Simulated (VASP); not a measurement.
# Sr2FeCl (R-3m) in VASP: further runs

Runs on Sr2FeCl. Level: PBE. Tasks: relaxation of cell and atoms, single point.

All numbers are computed with VASP 6.6.1; they aren't measurements. Logs are shortened: lines on timing, memory, paths and dates and some standing lists are left out, and cuts for length are marked.

**1. The cell of the first run**

It takes space group R-3m (No. 166, trigonal). Conventional cell: a = 3.914 Å, b = 3.914 Å, c = 21.032 Å, α = 90.00°, β = 90.00°, γ = 120.00°. Within 3.5 Å of Fe (site symmetry -3m) lie 6 Sr at 2.63 Å. Cl (site symmetry -3m) has 6 Sr at 3.12 Å and 6 Cl at 3.91 Å within 4.1 Å. Sr (site symmetry 3m) has 3 Fe at 2.63 Å and 3 Cl at 3.12 Å within 3.5 Å.

**2. Relaxation of cell and atoms, PBE**

The input, INCAR:

```
PREC = Accurate
ENCUT = 600
EDIFF = 1E-6
ISMEAR = -1
SIGMA = 0.1
LREAL = False
LASPH = True
NELM = 60
ALGO = Normal
ISIF = 3
LWAVE = False
LCHARG = False
GGA = PE
IBRION = 2
NSW = 60
EDIFFG = -0.01
```

The input, KPOINTS:

```
regular mesh
0
Gamma
  5 5 5
```

The input, POSCAR:

```
Sr2FeCl
1.0
    1.9567720000      3.3892220000      0.0000000000
   -1.9567720000      3.3892220000      0.0000000000
    0.0000000000     -2.2594820000      7.0105840000
Fe Cl Sr
1 1 2
Direct
    0.5000000000      0.5000000000      0.5000000000
    0.0000000000      0.0000000000      0.0000000000
    0.2308000000      0.2308000000      0.6924000000
    0.7692000000      0.7692000000      0.3076000000
```

Potentials or basis: VASP PAW PBE potentials, release 64 (Fe, Cl, Sr_sv).

On the command line:

```sh
> cat potpaw_PBE.64/Fe/POTCAR potpaw_PBE.64/Cl/POTCAR potpaw_PBE.64/Sr_sv/POTCAR > POTCAR
> mpirun -np 1 vasp_std > vasp.out
```

OUTCAR:

```text
PREC = Accurate
   ENCUT = 600
   EDIFF = 1E-6
   ISMEAR = -1
   LREAL = False
   LASPH = True
   NELM = 60
   ISIF = 3
   GGA = PE
   IBRION = 2
   NSW = 60
   EDIFFG = -0.01

 ion  position               nearest neighbor table
   1  0.500  0.500  0.500-   3 2.63   4 2.63   3 2.63   3 2.63   4 2.63   4 2.63
   2  0.000  0.000  0.000-   3 3.12   4 3.12   4 3.12   4 3.12   3 3.12   3 3.12
   3  0.231  0.231  0.692-   1 2.63   1 2.63   1 2.63   2 3.12   2 3.12   2 3.12   4 3.52   4 3.52
                             4 3.52   4 4.87   4 4.87   4 4.87
   4  0.769  0.769  0.308-   1 2.63   1 2.63   1 2.63   2 3.12   2 3.12   2 3.12   3 3.52   3 3.52
                             3 3.52   3 4.87   3 4.87   3 4.87

  LATTYP: Found a trigonal (rhomboedric) cell.
 ALAT       =     7.3657014024
 COS(alpha) =     0.8588495626

  Lattice vectors:

 A1 = (   1.9567720000,   1.1297400000,   7.0105840000)
 A2 = (  -1.9567720000,   1.1297400000,   7.0105840000)
 A3 = (   0.0000000000,  -2.2594820000,   7.0105840000)

Analysis of symmetry for initial positions (statically):
=====================================================================
 Subroutine PRICEL returns:
 Original cell was already a primitive cell.

 Routine SETGRP: Setting up the symmetry group for a
 trigonal (rhombohedral) supercell.

 Subroutine GETGRP returns: Found 12 space group operations
 (whereof 12 operations were pure point group operations)
 out of a pool of 12 trial point group operations.

The static configuration has the point symmetry D_3d.

Analysis of symmetry for dynamics (positions and initial velocities):
=====================================================================
 Subroutine PRICEL returns:
 Original cell was already a primitive cell.

 Routine SETGRP: Setting up the symmetry group for a
 trigonal (rhombohedral) supercell.

 Subroutine GETGRP returns: Found 12 space group operations
 (whereof 12 operations were pure point group operations)
 out of a pool of 12 trial point group operations.

The dynamic configuration has the point symmetry D_3d.

 Subroutine INISYM returns: Found 12 space group operations
 (whereof 12 operations are pure point group operations),
 and found     1 'primitive' translations

----------------------------------------------------------------------------------------

                                     Primitive cell

  volume of cell :      92.9875

  direct lattice vectors                    reciprocal lattice vectors
     1.956772000  3.389222000  0.000000000     0.255522871  0.147526482  0.047547170
    -1.956772000  3.389222000  0.000000000    -0.255522871  0.147526482  0.047547170
     0.000000000 -2.259482000  7.010584000     0.000000000  0.000000000  0.142641469

  length of vectors
     3.913538351  3.913538351  7.365700709     0.298859054  0.298859054  0.142641469

  position of ions in fractional coordinates (direct lattice)
     0.500000000  0.500000000  0.500000000
     0.000000000  0.000000000  0.000000000
     0.230800000  0.230800000  0.692400000
     0.769200000  0.769200000  0.307600000

  ion indices of the primitive-cell ions
   primitive index   ion index
                 1           1
                 2           2
                 3           3
                 4           4

----------------------------------------------------------------------------------------

 KPOINTS: regular mesh

Automatic generation of k-mesh.
 Grid dimensions read from file:
 generate k-points for:    5    5    5

 Generating k-lattice:

  Cartesian coordinates                     Fractional coordinates (reciprocal lattice)
     0.051104574  0.029505296  0.009509434     0.200000000 -0.000000000  0.000000000
    -0.051104574  0.029505296  0.009509434    -0.000000000  0.200000000  0.000000000
     0.000000000  0.000000000  0.028528294     0.000000000  0.000000000  0.200000000

  Length of vectors
     0.059771811  0.059771811  0.028528294

  Shift w.r.t. Gamma in fractional coordinates (k-lattice)
     0.000000000  0.000000000  0.000000000

 Subroutine IBZKPT returns following result:
 ===========================================

 Found     19 irreducible k-points:

 Following reciprocal coordinates:
            Coordinates               Weight
  0.000000  0.000000  0.000000      1.000000
  0.200000  0.000000 -0.000000      6.000000
  0.400000  0.000000 -0.000000      6.000000
  0.200000  0.200000 -0.000000      6.000000
  0.400000  0.200000 -0.000000     12.000000
 -0.400000  0.200000  0.000000     12.000000
[... 11 lines left out ...]
  0.000000  0.000000  0.400000      2.000000
  0.200000  0.000000  0.400000      6.000000
   k-points           NKPTS =     19   k-points in BZ     NKDIM =     19   number of bands    NBANDS=     21
   number of dos      NEDOS =    301   number of ions     NIONS =      4
   total plane-waves  NPLWV =  61440
   dimension x,y,z NGX =    32 NGY =   32 NGZ =   60
   dimension x,y,z NGXF=    64 NGYF=   64 NGZF=  120
   ions per type =               1   1   2
   NGX,Y,Z   is equivalent  to a cutoff of  13.59, 13.59, 13.54 a.u.
   NGXF,Y,Z  is equivalent  to a cutoff of  27.19, 27.19, 27.08 a.u.
 SYSTEM =  unknown system
   PREC   = accura    normal or accurate (medium, high low for compatibility)
   ISTART =      0    job   : 0-new  1-cont  2-samecut
   ICHARG =      2    charge: 1-file 2-atom 10-const
   ISPIN  =      1    spin polarized calculation?
   LNONCOLLINEAR =      F non collinear calculations
   LSORBIT =      F    spin-orbit coupling
   LASPH  =      T    aspherical Exc in radial PAW
   ENCUT  =  600.0 eV  44.10 Ry    6.64 a.u.   7.82  7.82 14.71*2*pi/ulx,y,z
   NELM   =     60;   NELMIN=  2; NELMDL= -5     # of ELM steps
   EDIFF  = 0.1E-05   stopping-criterion for ELM
   LREAL  =      F    real-space projection
   EDIFFG = -.1E-01   stopping-criterion for IOM
   NSW    =     60    number of steps for IOM
   IBRION =      2    ionic relax: 0-MD 1-quasi-New 2-CG
   NFREE  =      1    steps in history (QN), initial steepest desc. (CG)
   ISIF   =      3    stress and relaxation
   ISYM   =      2    0-nonsym 1-usesym 2-fastsym
   POTIM  = 0.5000    time-step for ionic-motion
   TEBEG  =    0.0;   TEEND  =   0.0 temperature during run
   PSTRESS=    0.0 pullay stress
   NELECT =      35.0000    total number of electrons
   NUPDOWN=      -1.0000    fix difference up-down
   EMIN   =  10.00;   EMAX   =-10.00  energy-range for DOS
   EFERMI =   0.00;   METHOD = LEGACY
   ISMEAR =    -1;   SIGMA  =   0.10  broadening in eV -4-tet -1-fermi 0-gaus
   EFERMI_NEDOS =   21; number of points for ismear=-14 and -15
   IALGO  =     38    algorithm
   IMIX   =      4    mixing-type and parameters
     AMIX     =   0.40;   BMIX     =  1.00
     AMIX_MAG =   1.60;   BMIX_MAG =  1.00
  volume/ion in A,a.u.               =      23.25       156.88
  Fermi-wavevector in a.u.,A,eV,Ry     =   1.182014  2.233683 19.009483  1.397158
  Thomas-Fermi vector in A             =   2.318277
   LORBIT       =      0    0 simple, 1 ext, 2 COOP (PROOUT), +10 PAW based schemes
   GGA     = PE    functional components
   LHFCALC =     F    Hartree Fock is set to
   AEXX    =    0.0000 exact exchange contribution
   IVDW    =     0    specifies the selected vdW correction
   LEPSILON=     F    determine dielectric tensor
   LRPA    =     F    only Hartree local field effects (RPA)
 conjugate gradient relaxation of ions
 non-spin polarized calculation
  energy-cutoff  :      600.00
  volume of cell :       92.99
 maximum number of plane-waves:      3131
   NGX = 15   NGY = 15   NGZ = 29

--------------------------------------- Ionic step        1  -------------------------------------------

 number of electron      35.0000004 magnetization

 Free energy of the ion-electron system (eV)
  ---------------------------------------------------
  ext. energy  EPLUGINS =         0.00000000
  ---------------------------------------------------
  free energy    TOTEN  =       -12.60540368 eV

  energy without entropy =      -12.35315051  energy(sigma->0) =      -12.47927710

 E-fermi :   3.8965     XC(G=0):  -9.6617

 val. band max:        3.8625160160   @ k =  -0.4000   0.2000   0.0000
 cond. band min:       3.9910829564   @ k =   0.0000   0.0000   0.0000
 fundamental gap:      0.1285669404
 Fermi energy:         3.8965134140

 k-point     1 :       0.0000    0.0000    0.0000
  band No.  band energies     occupation
      1     -30.7413      2.00000
      2     -30.6417      2.00000
      3     -13.6225      2.00000
      4     -12.8011      2.00000
      5     -12.8010      2.00000
      6     -12.6288      2.00000
[... 552 lines left out ...]
  FREE ENERGIE OF THE ION-ELECTRON SYSTEM (eV)
  ---------------------------------------------------
  free  energy   TOTEN  =       -14.1754197963 eV

  energy  without entropy=      -13.8843119174  energy(sigma->0) =      -14.02986586

[... ionic steps 4 to 8 ...]

--------------------------------------- Ionic step        9  -------------------------------------------

 number of electron      34.9999998 magnetization

------------------------ aborting loop because EDIFF is reached ----------------------------------------

  FORCE on cell =-STRESS in cart. coord.  units (eV):
  Direction    XX          YY          ZZ          XY          YZ          ZX
  --------------------------------------------------------------------------------------
  -------------------------------------------------------------------------------------
  Total       -0.1565268     -0.1565262      0.1274208      0.0000000     -0.0000000      0.0000000
  in kB       -2.1765362     -2.1765276      1.7718117      0.0000000     -0.0000001      0.0000000
  external PRESSURE =      -0.8604173 kB  Pullay stress =       0.0000000 kB
[... 61 lines left out ...]
  energy  without entropy=      -14.1254125776  energy(sigma->0) =      -14.24082032

--------------------------------------- Ionic step       11  -------------------------------------------

 number of electron      34.9999998 magnetization

 Free energy of the ion-electron system (eV)
  ---------------------------------------------------
  ext. energy  EPLUGINS =         0.00000000
  ---------------------------------------------------
  free energy    TOTEN  =       -14.35771769 eV

  energy without entropy =      -14.13184863  energy(sigma->0) =      -14.24478316

 E-fermi :   3.1781     XC(G=0):  -8.8777

 val. band max:        3.1753255012   @ k =   0.2000   0.0000   0.2000
 cond. band min:       3.2317170823   @ k =   0.4000   0.4000   0.2000
 fundamental gap:      0.0563915811
 Fermi energy:         3.1780689041

 k-point     1 :       0.0000    0.0000    0.0000
  band No.  band energies     occupation
      1     -32.3453      2.00000
      2     -32.3395      2.00000
      3     -14.8353      2.00000
      4     -14.3597      2.00000
      5     -14.2769      2.00000
      6     -14.2768      2.00000
[... 476 lines left out ...]
  FREE ENERGIE OF THE ION-ELECTRON SYSTEM (eV)
  ---------------------------------------------------
  free  energy   TOTEN  =       -14.3577176855 eV

  energy  without entropy=      -14.1318486310  energy(sigma->0) =      -14.24478316

 reached required accuracy - stopping structural energy minimisation
```

Run time: 4 min. Hardware: 1 thread of Intel Xeon 6975P-C (Granite Rapids), shared host; peak memory 0.27 GiB.

What came out:

- Free energy: -14.3577 eV
- Relaxed volume: 28.66 Å³/atom
- Relaxed cell: a = 4.011 Å, b = 4.011 Å, c = 8.547 Å, α = 103.57°, β = 103.57°, γ = 60.00°
- Space group after relaxing (to 0.05 Å): R-3m (No. 166)
- Energy gained by relaxing: 438.1 meV/atom
- Ionic steps: 11
- Pressure after relaxing: 0.0 GPa

Forces in eV/Å, atoms in the order of the input:
```
Fe   0.000  0.000  0.000
Cl   0.000  0.000  0.000
Sr   0.000  0.000 -0.002
Sr   0.000  0.000  0.002
```

Step by step:
| step | energy change (eV) | largest force (eV/Å) | pressure (GPa) | volume (Å³) |
| --- | --- | --- | --- | --- |
| 1 | 0.0000 | 3.0759 | 14.54 | 92.99 |
| 2 | -1.5698 | 0.6122 | -0.74 | 124.37 |
| 3 | -1.5700 | 0.5989 | -0.80 | 124.64 |
| 4 | -1.6312 | 0.4724 | -0.64 | 122.55 |
| 5 | -1.7242 | 0.1711 | -0.19 | 117.69 |
| 6 | -1.6605 | 0.6024 | 1.52 | 107.93 |
| 7 | -1.7444 | 0.0420 | 0.18 | 114.83 |
| 8 | -1.7449 | 0.0719 | 0.19 | 114.41 |
| 9 | -1.7501 | 0.0623 | -0.09 | 115.22 |
| 10 | -1.7508 | 0.0564 | -0.23 | 115.71 |
| 11 | -1.7523 | 0.0025 | -0.04 | 114.63 |

Final structure:
```
Fe Cl Sr
1.0
     2.00557    3.47374    0.00000
    -2.00557    3.47374    0.00000
     0.00000   -2.31583    8.22713
Fe Cl Sr
1 1 2
Direct
  0.50000 0.50000 0.50000
  0.00000 0.00000 0.00000
  0.24413 0.24413 0.73240
  0.75587 0.75587 0.26760
```

Caveat: the k points lie up to 0.37 Å⁻¹ apart in the final cell; the volume moved by over 15 % at a fixed basis, so the end points are rough; an odd number of electrons without spin polarisation forces a metal; a magnetic or distorted state may lie lower; the run has no spin polarisation. Spin polarisation is off, so any magnetic state and its effect on volume and gap are missing.

**3. Single point, PBE**

This run uses another cell than the first one, of 28.55 Å³/atom, 1.228 times its volume.

The input, INCAR:

```
SYSTEM = Sr2FeCl
PREC = Accurate ; ENCUT = 520
EDIFF = 1E-6 ; ISMEAR = -1
SIGMA = 0.1 ; LREAL = .False.
LASPH = .True. ; NELM = 60
ALGO = Normal ; ISIF = 2
LWAVE = .False. ; LCHARG = .False.
GGA = PE ; NBANDS = 26
```

The input, KPOINTS:

```
regular mesh
0
Gamma
  8 8 8
  0 0 0
```

The input, POSCAR:

```
Sr2FeCl
1.0
    2.0047974554      3.4724110517      0.0000001651
   -2.0047974554      3.4724110517      0.0000001651
    0.0000000000     -2.3149410912      8.2034537161
Fe Cl Sr
1 1 2
Direct
    0.5000000000      0.5000000000      0.5000000000
    0.0000000000      0.0000000000      0.0000000000
    0.2439266317      0.2439266317      0.7317798952
    0.7560733683      0.7560733683      0.2682201048
```

Potentials or basis: VASP PAW PBE potentials, release 64 (Fe, Cl, Sr_sv).

On the command line:

```sh
> cat potpaw_PBE.64/Fe/POTCAR potpaw_PBE.64/Cl/POTCAR potpaw_PBE.64/Sr_sv/POTCAR > POTCAR
> mpirun -np 1 vasp_std > vasp.out
```

Wall time 4.3 min (1 thread of Oxide Virtual Turin-like, shared host); peak memory 0.32 GiB.

Results (log left out):

```
Free energy   : -14.3621 eV
Pressure      : 0.0 GPa
Largest force : 0.010 eV/Å
```

Forces on the atoms (eV/Å):
```
Fe   0.000  0.000  0.000
Cl   0.000  0.000  0.000
Sr   0.000  0.000  0.010
Sr   0.000  0.000 -0.010
```

Levels at points of the mesh, in eV from the Fermi level:
| k point | band 13 | band 14 | band 15 | band 16 | band 17 | band 18 | band 19 | band 20 | band 21 | band 22 |
| --- | --- | --- | --- | --- | --- | --- | --- | --- | --- | --- |
| (0.00, 0.00, 0.00) | -3.52 | -0.87 | -0.44 | -0.42 | -0.42 | -0.32 | -0.32 | 1.95 | 2.31 | 3.09 |
| (0.50, 0.00, 0.00) | -1.40 | -0.94 | -0.56 | -0.28 | -0.22 | 0.10 | 0.33 | 0.86 | 2.44 | 2.47 |
| (0.50, 0.50, 0.00) | -1.45 | -1.11 | -0.31 | -0.24 | -0.20 | 0.10 | 0.29 | 1.22 | 1.64 | 2.76 |
| (0.00, 0.00, 0.50) | -3.00 | -1.37 | -0.76 | -0.41 | -0.41 | -0.29 | -0.29 | 1.88 | 2.63 | 2.63 |

Caveat: an odd number of electrons without spin polarisation forces a metal; a magnetic or distorted state may lie lower; the run has no spin polarisation. Spin polarisation is off, so any magnetic state and its effect on volume and gap are missing.
